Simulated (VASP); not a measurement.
# Pd (P6/mmm) in VASP: further runs, part 2 of 2

VASP 6.6.1.

### Step 4. Single point, BLYP (15.40 Å³/atom)

This run uses another cell than the first one, of 15.40 Å³/atom.

INCAR reads:

```
SYSTEM = Pd
PREC = Accurate
ENCUT = 520
EDIFF = 1E-6
ISMEAR = -1
SIGMA = 0.1
LREAL = .False.
LASPH = .True.
NELM = 100
ALGO = Normal
ISIF = 2
LWAVE = .False.
LCHARG = .False.
GGA = B5
ALDAX = 1.0
AGGAX = 1.0
AGGAC = 1.0
ALDAC = 0.0
NBANDS = 22
```

KPOINTS reads:

```
regular mesh
0
Gamma
  9 9 13
  0 0 0
```

POSCAR reads:

```
Pd
1.0
    4.4787024953      0.0000000000      0.0000000000
   -2.2393512477      3.8786701369      0.0000000000
    0.0000000000      0.0000000000      2.6587555529
Pd
3
Direct
    0.0000000000      1.0000000000      1.0000000000
    0.3333333333      0.6666666667      0.5000000000
    0.6666666667      0.3333333333      0.5000000000
```

Potentials or basis: VASP PAW PBE potentials, release 64 (Pd).

The run is started by

```sh
$ cat potpaw_PBE.64/Pd/POTCAR > POTCAR
$ mpirun -np 1 vasp_std > vasp.out
```

OUTCAR:

```text
SYSTEM = Pd
   PREC = Accurate
   ENCUT = 520
   EDIFF = 1E-6
   ISMEAR = -1
   LREAL = .False.
   LASPH = .True.
   NELM = 100
   ISIF = 2
   GGA = B5

 ion  position               nearest neighbor table
   1  0.000  0.000  0.000-   2 2.91   3 2.91   2 2.91   3 2.91   3 2.91   3 2.91   2 2.91   2 2.91
                             3 2.91   3 2.91   2 2.91   2 2.91
   2  0.333  0.667  0.500-   3 2.59   3 2.59   3 2.59   1 2.91   1 2.91   1 2.91   1 2.91   1 2.91
                             1 2.91
   3  0.667  0.333  0.500-   2 2.59   2 2.59   2 2.59   1 2.91   1 2.91   1 2.91   1 2.91   1 2.91
                             1 2.91

  LATTYP: Found a hexagonal cell.
 ALAT       =     4.4787024953
 C/A-ratio  =     0.5936441538

  Lattice vectors:

 A1 = (   4.4787024953,   0.0000000000,   0.0000000000)
 A2 = (  -2.2393512477,   3.8786701369,   0.0000000000)
 A3 = (   0.0000000000,   0.0000000000,   2.6587555529)

Analysis of symmetry for initial positions (statically):
=====================================================================
 Subroutine PRICEL returns:
 Original cell was already a primitive cell.

 Routine SETGRP: Setting up the symmetry group for a
 hexagonal supercell.

[... 163 lines left out ...]
  ---------------------------------------------------
  free energy    TOTEN  =       -12.83530106 eV

  energy without entropy =      -12.65608813  energy(sigma->0) =      -12.74569459

 E-fermi :   9.6271     XC(G=0): -12.2751

 val. band max:        9.6232563535   @ k =   0.3333   0.1111   0.4615
 cond. band min:       9.6281343240   @ k =   0.2222   0.1111   0.3846
 fundamental gap:      0.0048779705
 Fermi energy:         9.6270683938

 k-point     1 :       0.0000    0.0000    0.0000
  band No.  band energies     occupation
      1       2.9413      2.00000
      2       4.7117      2.00000
      3       6.1285      2.00000
      4       6.5049      2.00000
      5       6.5768      2.00000
      6       6.5768      2.00000
[... 589 lines left out ...]
     21      21.5602      0.00000
     22      26.6587      0.00000

 [... further k-points ...]
[... 5 lines left out ...]
  --------------------------------------------------------------------------------------
  -------------------------------------------------------------------------------------
  Total        3.9375410      3.9375410      4.0359820     -0.0000000     -0.0000000     -0.0000000
  in kB      136.5910381    136.5910381    140.0058970     -0.0000000     -0.0000000     -0.0000000
  external PRESSURE =     137.7293244 kB  Pullay stress =       0.0000000 kB

 VOLUME and BASIS-vectors are now :
 -----------------------------------------------------------------------------
  energy-cutoff  :      520.00
  volume of cell :       46.19
      direct lattice vectors                 reciprocal lattice vectors
     4.478702495  0.000000000  0.000000000     0.223278952  0.128910163  0.000000000
    -2.239351248  3.878670137  0.000000000     0.000000000  0.257820326  0.000000000
     0.000000000  0.000000000  2.658755553     0.000000000  0.000000000  0.376115811

 POSITION                                       TOTAL-FORCE (eV/Angst)
 -----------------------------------------------------------------------------------
      0.00000      0.00000      0.00000         0.000000     -0.000000      0.000000
     -0.00000      2.58578      1.32938         0.000000     -0.000000     -0.000000
      2.23935      1.29289      1.32938        -0.000000      0.000000      0.000000
 -----------------------------------------------------------------------------------
    total drift:                                0.000000      0.000000     -0.000000

  FREE ENERGIE OF THE ION-ELECTRON SYSTEM (eV)
  ---------------------------------------------------
  free  energy   TOTEN  =       -12.8353010608 eV

  energy  without entropy=      -12.6560881273  energy(sigma->0) =      -12.74569459
```

stdout:

```text
POSCAR found type information on POSCAR Pd
 POSCAR found :  1 types and       3 ions
 scaLAPACK will be used
 -----------------------------------------------------------------------------
|                                                                             |
|                                                                             |
|     You enforced a specific xc type in the INCAR file but a different       |
|     I HOPE YOU KNOW WHAT YOU ARE DOING!                                     |
|                                                                             |
 -----------------------------------------------------------------------------

 LDA part: xc-table for (Slater(with rela. corr.)+VWN5), standard interpolation
 POSCAR, INCAR and KPOINTS ok, starting setup
 FFT: planning ... GRIDC
 FFT: planning ... GRID_SOFT
 FFT: planning ... GRID
 WAVECAR not read
 entering main loop
```

Run time: 2.2 min. Hardware: 1 thread of Intel Xeon 8259CL, shared host; peak memory 0.21 GiB.

Results:

- Free energy: -12.8353 eV
- Pressure: 13.8 GPa
- Band gap on the k mesh: zero (bands 15 and 16 overlap by 0.87 eV)

Stress tensor (GPa, compression positive):
```
13.66  0.00  0.00
 0.00 13.66  0.00
 0.00  0.00 14.00
```

Levels at points of the mesh, in eV from the Fermi level:
| k point | band 13 | band 14 | band 15 | band 16 | band 17 | band 18 |
| --- | --- | --- | --- | --- | --- | --- |
| (0.00, 0.00, 0.00) | -1.41 | -1.41 | 0.10 | 0.10 | 7.50 | 7.50 |

Caveat: the cell stands under pressure; the PAW data sets were made with another functional, which shifts forces and pressure a little.

### Step 5. Overview

| cell | k mesh | gap on the mesh (eV) | pressure (GPa) |
| --- | --- | --- | --- |
| a = 4.605, b = 4.605, c = 2.734 Å, angles 90.0, 90.0, 120.0°, 3 atoms | 8 × 8 × 12 | none | 0.2 |
| a = 4.413, b = 4.413, c = 2.620 Å, angles 90.0, 90.0, 120.0°, 3 atoms | 9 × 9 × 13 | none | 23.6 |
| a = 4.479, b = 4.479, c = 2.659 Å, angles 90.0, 90.0, 120.0°, 3 atoms | 9 × 9 × 13 | none | 13.8 |

Alike in all rows: task single point; level BLYP; potentials or basis VASP PAW PBE potentials, release 64 (Pd); no spin polarisation; cutoff (eV) 520; smearing fermi-dirac 0.1 eV.

Caveats: the PAW data sets were made with another functional, which shifts forces and pressure a little; the cell stands under pressure (at least some runs).

Total energies depend on the potentials used, so only differences within one code and one set of settings carry meaning.
